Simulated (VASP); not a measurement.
# Mg (P6/mmm) in VASP: a series of runs

The runs below take Mg through single point, relaxation of cell and atoms, with PBE.

Program: VASP 6.6.1. These are calculated values, not measurements. Logs are shortened: lines on timing, memory, paths and dates and some standing lists are left out, and cuts for length are marked.

## Step 1: The cell of the first run

The structure is hexagonal, space group P6/mmm (No. 191). The conventional cell has a = 3.094 Å, b = 3.094 Å, c = 3.093 Å, α = 90.00°, β = 90.00°, γ = 120.00°. Mg (site symmetry 6/mmm) has 8 Mg at 3.09 Å within 4.1 Å.

This isn't the form of Mg at room conditions, which is hcp.

## Step 2: Single point, PBE (atoms taken out, then relaxed in part)

INCAR reads:

```
SYSTEM = Mg
PREC = Accurate
ENCUT = 600
EDIFF = 1E-6
ISMEAR = 0
SIGMA = 0.1
LREAL = .FALSE.
LASPH = .TRUE.
NELM = 120
ALGO = Normal
ISIF = 2
LWAVE = .FALSE.
LCHARG = .TRUE.
GGA = PE
LELF = .TRUE.
LVHAR = .TRUE.
NBANDS = 7
GGA_COMPAT = .FALSE.
```

KPOINTS reads:

```
regular mesh
0
G
  12 12 12
  0 0 0
```

POSCAR reads:

```
Mg
1.0
    3.0937522625      0.0000000000      0.0000000000
   -1.5468761312      2.6792680523      0.0000000000
    0.0000000000      0.0000000000      3.0928178866
Mg
1
Direct
    0.0000000000      0.0000000000      0.5000000000
```

Potentials or basis: VASP PAW PBE potentials, release 64 (Mg).

Run with:

```bash
$ cat potpaw_PBE.64/Mg/POTCAR > POTCAR
$ mpirun -np 1 vasp_std > vasp.out
```

OUTCAR:

```text
SYSTEM = Mg
   PREC = Accurate
   ENCUT = 600
   EDIFF = 1E-6
   ISMEAR = 0
   LREAL = .FALSE.
   LASPH = .TRUE.
   NELM = 120
   ISIF = 2
   GGA = PE

 ion  position               nearest neighbor table
   1  0.000  0.000  0.500-

  LATTYP: Found a hexagonal cell.
 ALAT       =     3.0937522625
 C/A-ratio  =     0.9996979797

  Lattice vectors:

 A1 = (   3.0937522625,   0.0000000000,   0.0000000000)
 A2 = (  -1.5468761312,   2.6792680523,   0.0000000000)
 A3 = (   0.0000000000,   0.0000000000,   3.0928178866)

Analysis of symmetry for initial positions (statically):
=====================================================================
 Subroutine PRICEL returns:
 Original cell was already a primitive cell.

 Routine SETGRP: Setting up the symmetry group for a
 hexagonal supercell.

 Subroutine GETGRP returns: Found 24 space group operations
 (whereof 24 operations were pure point group operations)
 out of a pool of 24 trial point group operations.

The static configuration has the point symmetry D_6h.

Analysis of symmetry for dynamics (positions and initial velocities):
=====================================================================
 Subroutine PRICEL returns:
 Original cell was already a primitive cell.

 Routine SETGRP: Setting up the symmetry group for a
 hexagonal supercell.

 Subroutine GETGRP returns: Found 24 space group operations
 (whereof 24 operations were pure point group operations)
 out of a pool of 24 trial point group operations.

The dynamic configuration has the point symmetry D_6h.

 Subroutine INISYM returns: Found 24 space group operations
 (whereof 24 operations are pure point group operations),
 and found     1 'primitive' translations

----------------------------------------------------------------------------------------

                                     Primitive cell

  volume of cell :      25.6363

  direct lattice vectors                    reciprocal lattice vectors
     3.093752262  0.000000000  0.000000000     0.323232087  0.186618132  0.000000000
    -1.546876131  2.679268052  0.000000000     0.000000000  0.373236265  0.000000000
     0.000000000  0.000000000  3.092817887     0.000000000  0.000000000  0.323329739

  length of vectors
     3.093752262  3.093752262  3.092817887     0.373236265  0.373236265  0.323329739

  position of ions in fractional coordinates (direct lattice)
[... 76 lines left out ...]
   NELM   =    120;   NELMIN=  2; NELMDL= -5     # of ELM steps
   EDIFF  = 0.1E-05   stopping-criterion for ELM
   LREAL  =      F    real-space projection
   EDIFFG = 0.1E-04   stopping-criterion for IOM
   NSW    =      0    number of steps for IOM
   IBRION =     -1    ionic relax: 0-MD 1-quasi-New 2-CG
   NFREE  =      0    steps in history (QN), initial steepest desc. (CG)
   ISIF   =      2    stress and relaxation
   ISYM   =      2    0-nonsym 1-usesym 2-fastsym
   POTIM  = 0.5000    time-step for ionic-motion
   TEBEG  =    0.0;   TEEND  =   0.0 temperature during run
   PSTRESS=    0.0 pullay stress
   NELECT =       2.0000    total number of electrons
   NUPDOWN=      -1.0000    fix difference up-down
   EMIN   =  10.00;   EMAX   =-10.00  energy-range for DOS
   EFERMI =   0.00;   METHOD = LEGACY
   ISMEAR =     0;   SIGMA  =   0.10  broadening in eV -4-tet -1-fermi 0-gaus
   EFERMI_NEDOS =   21; number of points for ismear=-14 and -15
   IALGO  =     38    algorithm
   IMIX   =      4    mixing-type and parameters
     AMIX     =   0.40;   BMIX     =  1.00
     AMIX_MAG =   1.60;   BMIX_MAG =  1.00
  volume/ion in A,a.u.               =      25.64       173.00
  Fermi-wavevector in a.u.,A,eV,Ry     =   0.699519  1.321899  6.657695  0.489327
  Thomas-Fermi vector in A             =   1.783420
   LORBIT       =      0    0 simple, 1 ext, 2 COOP (PROOUT), +10 PAW based schemes
   GGA     = PE    functional components
   LHFCALC =     F    Hartree Fock is set to
   AEXX    =    0.0000 exact exchange contribution
   IVDW    =     0    specifies the selected vdW correction
   LEPSILON=     F    determine dielectric tensor
   LRPA    =     F    only Hartree local field effects (RPA)
 non-spin polarized calculation
 Gauss-broadening in eV      SIGMA  =   0.10
  energy-cutoff  :      600.00
  volume of cell :       25.64
 maximum number of plane-waves:       871
 NGX is ok and might be reduce to    28
   NGX = 13   NGY = 13   NGZ = 13

 number of electron       2.0000000 magnetization

 Free energy of the ion-electron system (eV)
  ---------------------------------------------------
  ext. energy  EPLUGINS =         0.00000000
  ---------------------------------------------------
  free energy    TOTEN  =        -1.28225873 eV

  energy without entropy =       -1.28001038  energy(sigma->0) =       -1.28113455

 E-fermi :   2.0507     XC(G=0):  -8.1311

 val. band max:        2.0325137997   @ k =   0.3333   0.0833   0.5000
 cond. band min:       2.0913700834   @ k =   0.2500   0.0000   0.4167
 fundamental gap:      0.0588562836
 Fermi energy:         2.0507040082

 k-point     1 :       0.0000    0.0000    0.0000
  band No.  band energies     occupation
      1      -4.4139      2.00000
      2       9.8869      0.00000
      3      10.4839      0.00000
      4      14.3574      0.00000
      5      14.3574      0.00000
      6      15.2520      0.00000
      7      15.2520      0.00000
[... 221 lines left out ...]
 k-point    24 :       0.3333    0.0000    0.0833
  band No.  band energies     occupation
      1      -1.9988      2.00000
      2       4.6431      0.00000
      3       9.7226      0.00000
      4      10.9787      0.00000
      5      11.9401      0.00000
      6      15.9805      0.00000
      7      17.2281      0.00000

 [... further k-points ...]

------------------------ aborting loop because EDIFF is reached ----------------------------------------

  FORCE on cell =-STRESS in cart. coord.  units (eV):
  Direction    XX          YY          ZZ          XY          YZ          ZX
  --------------------------------------------------------------------------------------
  -------------------------------------------------------------------------------------
  Total       -0.0136704     -0.0136704     -0.0099586     -0.0000000     -0.0000000      0.0000000
  in kB       -0.8543473     -0.8543473     -0.6223786     -0.0000000     -0.0000000      0.0000000
  external PRESSURE =      -0.7770244 kB  Pullay stress =       0.0000000 kB

 VOLUME and BASIS-vectors are now :
 -----------------------------------------------------------------------------
  energy-cutoff  :      600.00
  volume of cell :       25.64
      direct lattice vectors                 reciprocal lattice vectors
     3.093752262  0.000000000  0.000000000     0.323232087  0.186618132  0.000000000
    -1.546876131  2.679268052  0.000000000     0.000000000  0.373236265  0.000000000
     0.000000000  0.000000000  3.092817887     0.000000000  0.000000000  0.323329739

 POSITION                                       TOTAL-FORCE (eV/Angst)
 -----------------------------------------------------------------------------------
      0.00000      0.00000      1.54641         0.000000      0.000000      0.000000
 -----------------------------------------------------------------------------------
    total drift:                               -0.000000     -0.000000     -0.000000

  FREE ENERGIE OF THE ION-ELECTRON SYSTEM (eV)
  ---------------------------------------------------
  free  energy   TOTEN  =        -1.2822587289 eV

  energy  without entropy=       -1.2800103765  energy(sigma->0) =       -1.28113455
```

stdout:

```text
POSCAR found type information on POSCAR Mg
 POSCAR found :  1 types and       1 ions
 scaLAPACK will be used
 LDA part: xc-table for (Slater+PW92), standard interpolation
 POSCAR, INCAR and KPOINTS ok, starting setup
 FFT: planning ... GRIDC
 FFT: planning ... GRID_SOFT
 FFT: planning ... GRID
 WAVECAR not read
 entering main loop
```

Run time: 25 s. Hardware: 1 thread of Intel Xeon 8259CL, shared host; peak memory 0.17 GiB.

What came out:

| Quantity | Value |
| --- | --- |
| Free energy | -1.2823 eV |
| Pressure | -0.1 GPa |
| Band gap on the k mesh | zero (bands 1 and 2 overlap by 5.20 eV) |

Caveat: the cell differs from its parent crystal (atoms taken out, then relaxed in part).

## Step 3: Single point, PBE

INCAR reads:

```
SYSTEM = Mg
ALGO = Normal
EDIFF = 1E-6
ENCUT = 600
GGA = PE
GGA_COMPAT = .FALSE.
ISIF = 2
ISMEAR = 1
LASPH = .TRUE.
LCHARG = .FALSE.
LREAL = .FALSE.
LWAVE = .FALSE.
NBANDS = 7
NELM = 120
PREC = Accurate
SIGMA = 0.1
```

KPOINTS reads:

```
k-points
0
G
  12 12 12
  0 0 0
```

POSCAR is that of step 2.

Potentials or basis: VASP PAW PBE potentials, release 64 (Mg).

Run with:

```bash
$ cat potpaw_PBE.64/Mg/POTCAR > POTCAR
$ mpirun -np 1 vasp_std > vasp.out
```

It took 21 s on 1 thread of Intel Xeon 8259CL, shared host; peak memory 0.17 GiB.

The run converged. Its results:

| Property | Result |
| --- | --- |
| Free energy | -1.2811 eV |
| Pressure | -0.1 GPa |
| Band gap on the k mesh | zero (bands 1 and 2 overlap by 5.20 eV) |

Stress tensor (GPa, compression positive):
```
-0.14  0.00  0.00
 0.00 -0.14  0.00
 0.00  0.00  0.06
```

Levels at points of the mesh, in eV from the Fermi level:
| k point | band 1 | band 2 | band 3 | band 4 | band 5 |
| --- | --- | --- | --- | --- | --- |
| (0.00, 0.00, 0.00) | -6.48 | 7.82 | 8.42 | 12.30 | 12.30 |
| (0.50, 0.00, 0.00) | -1.51 | -1.17 | 8.07 | 8.34 | 12.58 |
| (0.00, 0.00, 0.50) | -2.96 | -2.25 | 14.39 | 14.39 | 15.80 |
| (0.50, 0.00, 0.50) | 1.41 | 2.33 | 2.87 | 3.03 | 11.38 |

## Step 4: Relaxation of cell and atoms, PBE (atoms taken out)

INCAR reads:

```
  PREC = Accurate
  ENCUT = 600
  EDIFF = 1E-7
  ISMEAR = 0
  SIGMA = 0.1
  LREAL = False
  LASPH = True
  NELM = 120
  ALGO = Normal
  ISIF = 3
  LWAVE = False
  LCHARG = False
  GGA = PE
  IBRION = 2
  NSW = 90
  EDIFFG = -0.025
  GGA_COMPAT = False
  NELMIN = 4
```

KPOINTS reads:

```
Automatic mesh
0
Gamma
  12 12 12
```

POSCAR reads:

```
Mg
1.0
    3.0762440042      0.0000000000      0.0000000000
   -1.5381220021      2.6641054559      0.0000000000
    0.0000000000      0.0000000000      3.0965426941
Mg
1
Direct
    0.0000000000      0.0000000000      0.5000000000
```

Run with:

```bash
$ cat potpaw_PBE.64/Mg/POTCAR > POTCAR
$ mpirun -np 1 vasp_std > vasp.out
```

It took 23 s on 1 thread of Intel Xeon 8259CL, shared host; peak memory 0.18 GiB.

It converged, with:

- Free energy: -1.2823 eV
- Relaxed volume: 25.54 Å³/atom
- Relaxed cell: a = 3.088 Å, b = 3.088 Å, c = 3.092 Å, α = 90.00°, β = 90.00°, γ = 120.00°
- Space group after relaxing (to 0.1 Å): P6/mmm (No. 191)
- Energy gained by relaxing: 0.4 meV/atom
- Ionic steps: 2
- Pressure after relaxing: 0.0 GPa
- Band gap on the k mesh: zero (bands 1 and 2 overlap by 5.22 eV)

Stress tensor (GPa, compression positive):
```
 0.10  0.00  0.00
 0.00  0.10  0.00
 0.00  0.00 -0.06
```

Step by step:
```csv
step,energy change (eV),largest force (eV/Å),pressure (GPa),volume (Å³)
1,0.0000,0.0000,0.27,25.38
2,-0.0004,0.0000,0.05,25.54
```

Final structure:
```yaml
crystal:
  lattice:
    - [3.08794, 0.00000, 0.00000]
    - [-1.54397, 2.67424, 0.00000]
    - [0.00000, 0.00000, 3.09224]
  atoms:
    - { symbol: Mg, position: [0.00000, 0.00000, 0.50000] }
```

Levels at points of the mesh, in eV from the Fermi level:
```tsv
k point	band 1	band 2	band 3	band 4	band 5
(0.00, 0.00, 0.00)	-6.48	7.83	8.42	12.35	12.35
(0.50, 0.00, 0.00)	-1.50	-1.15	8.11	8.40	12.59
(0.00, 0.00, 0.50)	-2.96	-2.25	14.44	14.44	15.87
(0.50, 0.00, 0.50)	1.42	2.35	2.90	3.04	11.43
```

Caveat: the cell differs from its parent crystal (atoms taken out).

## Step 5: Summary

| task | cell | smearing | gap on the mesh (eV) | pressure (GPa) |
| --- | --- | --- | --- | --- |
| single point | a = 3.094, b = 3.094, c = 3.093 Å, angles 90.0, 90.0, 120.0°, 1 atom | gaussian 0.1 eV | none | -0.1 |
| single point | a = 3.094, b = 3.094, c = 3.093 Å, angles 90.0, 90.0, 120.0°, 1 atom | methfessel-paxton 0.1 eV | none | -0.1 |
| relaxation of cell and atoms | relaxed from a = 3.076, b = 3.076, c = 3.097 Å, angles 90.0, 90.0, 120.0°, 1 atom | gaussian 0.1 eV | none | 0.0 |

Alike in all rows: level PBE; potentials or basis VASP PAW PBE potentials, release 64 (Mg); no spin polarisation; k mesh 12 × 12 × 12; cutoff (eV) 600.

Absolute energies hang on the potentials; compare differences alone.

The gap in the log of VASP goes by the Fermi energy; the results here count the filled bands.